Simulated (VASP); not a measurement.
ScInTeSe:

```xyz
8
Lattice="4.0500 0.0000 0.0000 -2.0250 3.5074 0.0000 0.0000 0.0000 14.3000" Properties=species:S:1:pos:R:3 pbc="T T T"
Sc    0.0000    2.3383    3.7180
Sc    0.0000    2.3383   10.5820
In    2.0250    1.1691    7.1500
In    0.0000    0.0000    0.0000
Te    2.0250    1.1691    2.0449
Te    2.0250    1.1691   12.2551
Se    0.0000    0.0000    5.1480
Se    0.0000    0.0000    9.1520
```

| Item | Value |
| --- | --- |
| Program | VASP 6.6.1 |
| Task | relaxation of cell and atoms |
| Functional | PBE |
| Potentials or basis | VASP PAW PBE potentials, release 64 (Sc_sv, In_d, Te, Se) |
| Cutoff | 600 eV |
| k mesh | 3 × 3 × 1 |
| Occupations | gaussian, width 0.15 eV |
| Spin | no spin polarisation |

At the start: pressure 6.2 GPa; volume 25.39 Å³/atom.

Task: Where does the relaxation end?

Result: Over 7 steps the energy falls by 82.1 meV/atom and the volume is 28.89 Å³/atom (+13.8 %); space group P-6m2 (No. 187, to 0.1 Å) before and after.

Step by step:
| step | energy change (eV) | largest force (eV/Å) | pressure (GPa) | volume (Å³) |
| --- | --- | --- | --- | --- |
| 1 | 0.0000 | 0.5129 | 6.16 | 203.13 |
| 2 | -0.4642 | 0.6753 | -1.47 | 233.13 |
| 3 | -0.4836 | 0.6107 | -0.42 | 227.46 |
| 4 | -0.5605 | 0.4703 | -0.23 | 227.26 |
| 5 | -0.6488 | 0.1126 | 0.44 | 226.67 |
| 6 | -0.6493 | 0.0757 | 0.53 | 226.61 |
| 7 | -0.6569 | 0.0516 | -0.19 | 231.10 |

Final structure:
```
Sc In Te Se
1.0
     4.13522    0.00000    0.00000
    -2.06761    3.58120    0.00000
     0.00000    0.00000   15.60522
Sc In Te Se
2 2 2 2
Direct
  0.33333 0.66667 0.26277
  0.33333 0.66667 0.73723
  0.66667 0.33333 0.50000
  0.00000 0.00000 0.00000
  0.66667 0.33333 0.15189
  0.66667 0.33333 0.84811
  0.00000 0.00000 0.35070
  0.00000 0.00000 0.64930
```

Caveat: the k points lie up to 0.58 Å⁻¹ apart in the final cell; the relaxation stopped at a loose force limit of 0.08 eV/Å, so its end isn't a converged minimum.

Cost: the PBE cell relaxation behind this (8 atoms in its input) took 2.9 min on one MPI rank of Intel Xeon 8481C. Command: `mpirun -np 1 vasp_std > vasp.out`. The host was shared with other jobs, which can slow a run.
